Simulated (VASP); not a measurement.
Si3C4: single point with PBE

The system is Si3C4.

```
Si C
1.0
     5.23414    0.00000    0.00000
    -2.61707    4.53289    0.00000
     0.00000    0.00000    2.75259
Si C
3 4
Direct
  0.00000 0.50000 0.00000
  0.50000 0.00000 0.00000
  0.50000 0.50000 0.00000
  0.00000 0.00000 0.25774
  0.00000 0.00000 0.74226
  0.33333 0.66667 0.50000
  0.66667 0.33333 0.50000
```

The cell was generated, and may not be a known phase.

```
Program                : VASP 6.6.1
Task                   : single point
Functional             : PBE
Potentials or basis    : VASP PAW PBE potentials, release 64 (Si, C)
Cutoff                 : 600 eV
k mesh                 : 4 × 4 × 3
Occupations            : gaussian, width 0.2 eV
Spin                   : no spin polarisation
Dipole correction      : no
Further INCAR settings : ALGO = Normal; EDIFF = 1e-06; NBANDS = 23
```

```json
{"Pressure": "-0.2 GPa", "Largest force": "0.021 eV/Å", "Band gap on the k mesh": "zero (bands 14 and 15 overlap by 4.32 eV)"}
```

Forces in eV/Å, atoms in the order of the input:
```
Si   0.000  0.000  0.000
Si   0.000  0.000  0.000
Si   0.000  0.000  0.000
C    0.000  0.000 -0.021
C    0.000  0.000  0.021
C    0.000  0.000  0.000
C    0.000  0.000  0.000
```

Stress tensor (GPa, compression positive):
```
-0.06  0.00  0.00
 0.00 -0.06  0.00
 0.00  0.00 -0.38
```

Levels at points of the mesh, in eV from the Fermi level:
```csv
k point,band 9,band 10,band 11,band 12,band 13,band 14,band 15,band 16,band 17,band 18
"(0.00, 0.00, 0.00)",-3.53,-3.53,-3.12,-1.64,0.21,3.29,3.60,3.60,3.74,5.25
"(0.50, 0.00, 0.00)",-5.24,-5.12,-2.66,-2.20,-1.03,1.52,2.49,2.57,2.71,2.82
```

It took 23 s on 1 thread of Intel Xeon 8481C, on a shared host, peak memory 0.19 GiB.

Caveat: the k points lie up to 0.76 Å⁻¹ apart, too coarse for converged energies and pressures of a metal.
